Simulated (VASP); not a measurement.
BP, 4 atoms in the cell. The typed cell holds 4 atoms: a = 3.182 Å, b = 3.155 Å, c = 5.418 Å, α = 73.75°, β = 72.63°, γ = 60.92°. 

- Program: VASP 6.6.1
- Task: relaxation of cell and atoms
- Functional: PBE
- Potentials or basis: VASP PAW PBE potentials, release 64 (B, P)
- Cutoff: 600 eV
- k mesh: 6 × 6 × 6
- Occupations: gaussian, width 0.1 eV
- Spin: no spin polarisation
- Dipole correction: no
- Further INCAR settings: ALGO = Normal; EDIFF = 1e-06; IBRION = 2; EDIFFG = -0.025; NSW = 80; ISIF = 3

Potentials or basis: VASP PAW PBE potentials, release 64 (B, P).

Run with:

```sh
$ cat potpaw_PBE.64/B/POTCAR potpaw_PBE.64/P/POTCAR > POTCAR
$ mpirun -np 1 vasp_std > vasp.out
```

Hardware: 1 thread of Intel(R) Xeon(R) 6975P-C (Granite Rapids), on a shared host.

Problem. How long does it take, and how much memory?

Solution. It took 4 min on 1 thread of Intel(R) Xeon(R) 6975P-C (Granite Rapids), on a shared host, peak memory 0.23 GiB. Counts: scf iterations 81, k points 112, ion steps 13.
